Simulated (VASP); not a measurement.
# SrTiO3 (P1) in VASP: single point with PBEsol

Aim: the single point of SrTiO3 with PBEsol.

Everything below comes from runs of VASP 6.6.1. Logs are shortened: lines on timing, memory, paths and dates and some standing lists are left out, and cuts for length are marked.

## Step 1: The cell of the first run

The typed cell holds 10 atoms: a = 7.771 Å, b = 3.885 Å, c = 3.885 Å, α = 90.00°, β = 90.00°, γ = 90.00°.

## Step 2: Single point, PBEsol

The input, INCAR:

```
SYSTEM = SrTiO3
PREC = Accurate ; ENCUT = 600
EDIFF = 1E-6 ; ISMEAR = -1
SIGMA = 0.05 ; LREAL = .FALSE.
LASPH = .TRUE. ; NELM = 120
ALGO = Normal ; ISIF = 2
LWAVE = .FALSE. ; LCHARG = .FALSE.
GGA = PS ; NBANDS = 51
GGA_COMPAT = .FALSE.
```

The input, KPOINTS:

```
Automatic mesh
0
Gamma
  2 2 2
  0.5 0.5 0.5
```

The input, POSCAR:

```
SrTiO3
1.0
    7.7707960000      0.0000000000      0.0000000000
    0.0000000000      3.8853980000      0.0000000000
    0.0000000000      0.0000000000      3.8853980000
Sr Ti O
2 2 6
Direct
    0.9987110000      0.9932730000      0.9989920000
    0.4999070000      0.0105600000      0.9925410000
    0.2479680000      0.4995220000      0.5029310000
    0.7486810000      0.5000760000      0.4911570000
    0.2508270000      0.4917730000      0.9974950000
    0.7452100000      0.5070090000      0.9947470000
    0.9979980000      0.4936990000      0.4993270000
    0.4963500000      0.5011970000      0.5043830000
    0.2505080000      0.9962320000      0.4970260000
    0.7507730000      0.0037870000      0.4971100000
```

Potentials or basis: VASP PAW PBE potentials, release 64 (Sr_sv, Ti_sv, O).

On the command line:

```sh
> cat potpaw_PBE.64/Sr_sv/POTCAR potpaw_PBE.64/Ti_sv/POTCAR potpaw_PBE.64/O/POTCAR > POTCAR
> mpirun -np 1 vasp_std > vasp.out
```

OUTCAR:

```text
SYSTEM = SrTiO3
   PREC = Accurate
   ENCUT = 600
   EDIFF = 1E-6
   ISMEAR = -1
   LREAL = .FALSE.
   LASPH = .TRUE.
   NELM = 120
   ISIF = 2
   GGA = PS

 ion  position               nearest neighbor table
   1  0.999  0.993  0.999-   6 2.73  10 2.73  10 2.74   7 2.75   7 2.75   7 2.75   7 2.75   9 2.75
                             5 2.75   9 2.76   5 2.76   6 2.80   4 3.33   3 3.34   3 3.36   4 3.36
   2  0.500  0.011  0.993-   8 2.69   5 2.69   6 2.71   6 2.73   9 2.73  10 2.74   8 2.74   8 2.75
                             9 2.76  10 2.76   5 2.79   8 2.81   3 3.33   4 3.33   4 3.34   3 3.37
   3  0.248  0.500  0.503-   5 1.92   8 1.93   9 1.93   7 1.94   9 1.96   5 1.96   2 3.33   1 3.34
                             1 3.36   1 3.37   2 3.37   2 3.38   1 3.38   2 3.42
   4  0.749  0.500  0.491-  10 1.93   6 1.93   7 1.94   6 1.96  10 1.96   8 1.96   1 3.33   2 3.33
                             2 3.34   1 3.36   1 3.37   2 3.38   2 3.39   1 3.40
   5  0.251  0.492  0.997-   3 1.92   3 1.96   2 2.69   1 2.75   1 2.76   2 2.79
   6  0.745  0.507  0.995-   4 1.93   4 1.96   2 2.71   1 2.73   2 2.73   1 2.80
   7  0.998  0.494  0.499-   4 1.94   3 1.94   1 2.75   1 2.75   1 2.75   1 2.75
   8  0.496  0.501  0.504-   3 1.93   4 1.96   2 2.69   2 2.74   2 2.75   2 2.81
   9  0.251  0.996  0.497-   3 1.93   3 1.96   2 2.73   1 2.75   2 2.76   1 2.76
  10  0.751  0.004  0.497-   4 1.93   4 1.96   1 2.73   2 2.74   1 2.74   2 2.76

  LATTYP: Found a simple tetragonal cell.
 ALAT       =     3.8853980000
 C/A-ratio  =     2.0000000000

  Lattice vectors:

 A1 = (   0.0000000000,   3.8853980000,   0.0000000000)
 A2 = (   0.0000000000,   0.0000000000,   3.8853980000)
 A3 = (   7.7707960000,   0.0000000000,   0.0000000000)

Analysis of symmetry for initial positions (statically):
=====================================================================
 Subroutine PRICEL returns:
 Original cell was already a primitive cell.

 Routine SETGRP: Setting up the symmetry group for a
 simple tetragonal supercell.

 Subroutine GETGRP returns: Found  1 space group operations
 (whereof  1 operations were pure point group operations)
 out of a pool of 16 trial point group operations.

The static configuration has the point symmetry C_1 .

Analysis of symmetry for dynamics (positions and initial velocities):
=====================================================================
 Subroutine PRICEL returns:
 Original cell was already a primitive cell.

 Routine SETGRP: Setting up the symmetry group for a
 simple tetragonal supercell.

 Subroutine GETGRP returns: Found  1 space group operations
 (whereof  1 operations were pure point group operations)
 out of a pool of 16 trial point group operations.

The dynamic configuration has the point symmetry C_1 .

 Subroutine INISYM returns: Found  1 space group operations
 (whereof  1 operations are pure point group operations),
 and found     1 'primitive' translations

----------------------------------------------------------------------------------------

                                     Primitive cell

  volume of cell :     117.3104

  direct lattice vectors                    reciprocal lattice vectors
     7.770796000  0.000000000  0.000000000     0.128686945  0.000000000  0.000000000
     0.000000000  3.885398000  0.000000000     0.000000000  0.257373891  0.000000000
     0.000000000  0.000000000  3.885398000     0.000000000  0.000000000  0.257373891

  length of vectors
     7.770796000  3.885398000  3.885398000     0.128686945  0.257373891  0.257373891

  position of ions in fractional coordinates (direct lattice)
     0.998711000  0.993273000  0.998992000
     0.499907000  0.010560000  0.992541000
     0.247968000  0.499522000  0.502931000
     0.748681000  0.500076000  0.491157000
     0.250827000  0.491773000  0.997495000
     0.745210000  0.507009000  0.994747000
     0.997998000  0.493699000  0.499327000
     0.496350000  0.501197000  0.504383000
     0.250508000  0.996232000  0.497026000
     0.750773000  0.003787000  0.497110000

  ion indices of the primitive-cell ions
   primitive index   ion index
                 1           1
                 2           2
                 3           3
                 4           4
                 5           5
                 6           6
                 7           7
                 8           8
                 9           9
                10          10

----------------------------------------------------------------------------------------

 KPOINTS: Automatic mesh

Automatic generation of k-mesh.
 Grid dimensions read from file:
 generate k-points for:    2    2    2

 Generating k-lattice:

  Cartesian coordinates                     Fractional coordinates (reciprocal lattice)
     0.064343473  0.000000000  0.000000000     0.500000000  0.000000000  0.000000000
     0.000000000  0.128686945  0.000000000     0.000000000  0.500000000  0.000000000
     0.000000000  0.000000000  0.128686945     0.000000000  0.000000000  0.500000000

  Length of vectors
     0.064343473  0.128686945  0.128686945

  Shift w.r.t. Gamma in fractional coordinates (k-lattice)
     0.500000000  0.500000000  0.500000000

 Subroutine IBZKPT returns following result:
 ===========================================

 Found      4 irreducible k-points:

 Following reciprocal coordinates:
            Coordinates               Weight
  0.250000  0.250000  0.250000      2.000000
  0.250000 -0.250000  0.250000      2.000000
  0.250000 -0.250000 -0.250000      2.000000
  0.250000  0.250000 -0.250000      2.000000
   k-points           NKPTS =      4   k-points in BZ     NKDIM =      4   number of bands    NBANDS=     51
   number of dos      NEDOS =    301   number of ions     NIONS =     10
   total plane-waves  NPLWV =  65536
   dimension x,y,z NGX =    64 NGY =   32 NGZ =   32
   dimension x,y,z NGXF=   128 NGYF=   64 NGZF=   64
   ions per type =               2   2   6
   NGX,Y,Z   is equivalent  to a cutoff of  13.69, 13.69, 13.69 a.u.
   NGXF,Y,Z  is equivalent  to a cutoff of  27.38, 27.38, 27.38 a.u.
 SYSTEM =  SrTiO3
   PREC   = accura    normal or accurate (medium, high low for compatibility)
   ISTART =      0    job   : 0-new  1-cont  2-samecut
   ICHARG =      2    charge: 1-file 2-atom 10-const
   ISPIN  =      1    spin polarized calculation?
   LNONCOLLINEAR =      F non collinear calculations
   LSORBIT =      F    spin-orbit coupling
   LASPH  =      T    aspherical Exc in radial PAW
   ENCUT  =  600.0 eV  44.10 Ry    6.64 a.u.  15.52  7.76  7.76*2*pi/ulx,y,z
   NELM   =    120;   NELMIN=  2; NELMDL= -5     # of ELM steps
   EDIFF  = 0.1E-05   stopping-criterion for ELM
   LREAL  =      F    real-space projection
[... 7 lines left out ...]
   TEBEG  =    0.0;   TEEND  =   0.0 temperature during run
   PSTRESS=    0.0 pullay stress
   NELECT =      80.0000    total number of electrons
   NUPDOWN=      -1.0000    fix difference up-down
   EMIN   =  10.00;   EMAX   =-10.00  energy-range for DOS
   EFERMI =   0.00;   METHOD = LEGACY
   ISMEAR =    -1;   SIGMA  =   0.05  broadening in eV -4-tet -1-fermi 0-gaus
   EFERMI_NEDOS =   21; number of points for ismear=-14 and -15
   IALGO  =     38    algorithm
   IMIX   =      4    mixing-type and parameters
     AMIX     =   0.40;   BMIX     =  1.00
     AMIX_MAG =   1.60;   BMIX_MAG =  1.00
  volume/ion in A,a.u.               =      11.73        79.16
  Fermi-wavevector in a.u.,A,eV,Ry     =   1.440985  2.723066 28.251632  2.076436
  Thomas-Fermi vector in A             =   2.559667
   LORBIT       =      0    0 simple, 1 ext, 2 COOP (PROOUT), +10 PAW based schemes
   GGA     = PS    functional components
   LHFCALC =     F    Hartree Fock is set to
   AEXX    =    0.0000 exact exchange contribution
   IVDW    =     0    specifies the selected vdW correction
   LEPSILON=     F    determine dielectric tensor
   LRPA    =     F    only Hartree local field effects (RPA)
 non-spin polarized calculation
  energy-cutoff  :      600.00
  volume of cell :      117.31
 maximum number of plane-waves:      3911
 NGX is ok and might be reduce to    64

 number of electron      80.0000003 magnetization

 Free energy of the ion-electron system (eV)
  ---------------------------------------------------
  ext. energy  EPLUGINS =         0.00000000
  ---------------------------------------------------
  free energy    TOTEN  =       -84.60890676 eV

  energy without entropy =      -84.60890676  energy(sigma->0) =      -84.60890676

 E-fermi :   4.8480     XC(G=0): -11.6120

 val. band max:        3.6128159458   @ k =   0.2500   0.2500  -0.2500
 cond. band min:       7.2690150542   @ k =   0.2500  -0.2500  -0.2500
 fundamental gap:      3.6561991084
 Fermi energy:         4.8479995167

 k-point     1 :       0.2500    0.2500    0.2500
  band No.  band energies     occupation
      1     -51.8853      2.00000
      2     -51.7976      2.00000
      3     -28.5291      2.00000
      4     -28.4265      2.00000
      5     -28.3104      2.00000
      6     -28.2933      2.00000
[... 43 lines left out ...]
     50      11.2084      0.00000
     51      11.4180      0.00000

 k-point     2 :       0.2500   -0.2500    0.2500
  band No.  band energies     occupation
      1     -51.8853      2.00000
      2     -51.7976      2.00000
      3     -28.5292      2.00000
      4     -28.4264      2.00000
      5     -28.3103      2.00000
      6     -28.2923      2.00000
[... 43 lines left out ...]
     50      11.2093      0.00000
     51      11.4291      0.00000

 k-point     3 :       0.2500   -0.2500   -0.2500
  band No.  band energies     occupation
      1     -51.8853      2.00000
      2     -51.7976      2.00000
      3     -28.5290      2.00000
      4     -28.4267      2.00000
      5     -28.3104      2.00000
      6     -28.2919      2.00000
[... 43 lines left out ...]
     50      11.2117      0.00000
     51      11.4168      0.00000

 k-point     4 :       0.2500    0.2500   -0.2500
  band No.  band energies     occupation
      1     -51.8853      2.00000
      2     -51.7976      2.00000
      3     -28.5291      2.00000
      4     -28.4267      2.00000
      5     -28.3103      2.00000
      6     -28.2929      2.00000
[... 43 lines left out ...]
     50      11.2087      0.00000
     51      11.4253      0.00000

------------------------ aborting loop because EDIFF is reached ----------------------------------------

  FORCE on cell =-STRESS in cart. coord.  units (eV):
  Direction    XX          YY          ZZ          XY          YZ          ZX
  --------------------------------------------------------------------------------------
  -------------------------------------------------------------------------------------
  Total        0.7585046      0.3902928      0.3904632      0.0123902     -0.0184999     -0.0014182
  in kB       10.3593449      5.3304591      5.3327858      0.1692200     -0.2526641     -0.0193686
  external PRESSURE =       7.0075299 kB  Pullay stress =       0.0000000 kB

 VOLUME and BASIS-vectors are now :
 -----------------------------------------------------------------------------
  energy-cutoff  :      600.00
  volume of cell :      117.31
      direct lattice vectors                 reciprocal lattice vectors
     7.770796000  0.000000000  0.000000000     0.128686945  0.000000000  0.000000000
     0.000000000  3.885398000  0.000000000     0.000000000  0.257373891  0.000000000
     0.000000000  0.000000000  3.885398000     0.000000000  0.000000000  0.257373891

 POSITION                                       TOTAL-FORCE (eV/Angst)
 -----------------------------------------------------------------------------------
      7.76078      3.85926      3.88148         0.054698      0.096292     -0.031294
      3.88468      0.04103      3.85642        -0.126439     -0.148870      0.042168
      1.92691      1.94084      1.95409         0.362418     -0.131058     -0.223575
      5.81785      1.94299      1.90834        -0.271744      0.167026      0.189038
      1.94913      1.91073      3.87567        -0.280093      0.180168      0.144040
      5.79087      1.96993      3.86499         0.197936     -0.133422      0.150072
      7.75524      1.91822      1.94008        -0.037872      0.147969     -0.050213
      3.85703      1.94735      1.95973         0.453022     -0.063966     -0.159882
      1.94665      3.87076      1.93114        -0.238213      0.021768      0.079646
      5.83410      0.01471      1.93147        -0.113714     -0.135907     -0.139999
 -----------------------------------------------------------------------------------
    total drift:                                0.000616     -0.000078     -0.001082

  FREE ENERGIE OF THE ION-ELECTRON SYSTEM (eV)
  ---------------------------------------------------
  free  energy   TOTEN  =       -84.6089067640 eV

  energy  without entropy=      -84.6089067640  energy(sigma->0) =      -84.60890676
```

Run time: 39 s. Hardware: 1 thread of Intel Xeon 8481C, shared host; peak memory 0.25 GiB.

What came out:

```yaml
Free_energy: -84.6089 eV
Pressure: 0.7 GPa
Largest_force: 0.485 eV/Å
Band_gap_on_the_k_mesh: 3.66 eV
```

Forces on the atoms (eV/Å):
```
Sr   0.055  0.096 -0.031
Sr  -0.126 -0.149  0.042
Ti   0.362 -0.131 -0.224
Ti  -0.272  0.167  0.189
O   -0.280  0.180  0.144
O    0.198 -0.133  0.150
O   -0.038  0.148 -0.050
O    0.453 -0.064 -0.160
O   -0.238  0.022  0.080
O   -0.114 -0.136 -0.140
```

Levels at points of the mesh, in eV from the valence-band top:
```tsv
k point	band 37	band 38	band 39	band 40	band 41	band 42	band 43	band 44
(0.25, 0.25, 0.25)	-0.48	-0.31	-0.26	0.00	3.66	3.77	3.96	4.14
```

Caveat: the k points lie up to 0.81 Å⁻¹ apart; the PAW data sets were made with another functional, which shifts forces and pressure a little; a shifted mesh leaves out Γ, where band edges can lie. A k mesh can miss the band edges.
